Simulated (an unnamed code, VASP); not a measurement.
## One calculation of ZrSi15C15, two programs

```
Si Zr C
1.0
    -4.37971    4.37971   -4.37971
     4.37971    4.37971    4.37971
     4.37971   -4.37971   -4.37971
Si Zr C
15 1 15
Direct
  0.99768 0.99721 0.69168
  0.99887 0.24860 0.50130
  0.99892 0.50142 0.24837
  0.99363 0.73352 0.99834
  0.24911 0.99841 0.50132
  0.24873 0.50394 0.00058
  0.25184 0.75136 0.75306
  0.50194 0.99845 0.24838
  0.50439 0.24826 0.00054
  0.50100 0.50055 0.74767
  0.50070 0.74687 0.50255
  0.73412 0.99317 0.99831
  0.75186 0.25138 0.75307
  0.74734 0.50021 0.50254
  0.75084 0.75035 0.25094
  0.22577 0.22529 0.22654
  0.99897 0.25527 0.75542
  0.00137 0.50211 0.50213
  0.99742 0.75232 0.25226
  0.25572 0.99846 0.75539
  0.25088 0.25042 0.51992
  0.25010 0.51976 0.25079
  0.25002 0.75566 0.99897
  0.50262 0.00091 0.50214
  0.52023 0.24960 0.25074
  0.50055 0.50010 0.00063
  0.50074 0.74923 0.75137
  0.75282 0.99692 0.25223
  0.75612 0.24955 0.99895
  0.74966 0.50026 0.75136
  0.74557 0.74510 0.49825
```

Alike in both runs: functional PBE; k mesh 1 × 1 × 1; occupations fermi-dirac, width 0.01 eV; no spin polarisation.

The unnamed code relaxed the structure, and its values are those at the end. VASP's run is a single point on that final structure, the one shown.

|  | VASP | unnamed code |
| --- | --- | --- |
| version | VASP 6.6.1 | unnamed code |
| potentials or method | VASP PAW PBE potentials, release 64 (Si, Zr_sv, C), cutoff 520 eV | plane-wave PAW DFT |
| valence electrons in the cell | 132 | 132 |

|  | VASP | unnamed code | unnamed code less VASP |
| --- | --- | --- | --- |
| rms of the force components (eV/Å) | 0.009 | 0.004 | -0.0051 |

Time and hardware:

|  | unnamed code | VASP |
| --- | --- | --- |
| wall time | 21 s | not given |
| run on | 2 threads | 1 core |
| processor | AMD EPYC 7R13 (Zen 3) | AMD EPYC 7R43 (Zen 3) |
| GPUs | 1 NVIDIA H100 GPU | none |
| launch command | not recorded | `mpirun -np 1 vasp_gam > vasp.out` |

Each time is that of a single run on a shared host, so it is rough. The unnamed code's time covers its whole relaxation, of 17 steps. The unnamed code was a development build. These times show the scale of the cost.
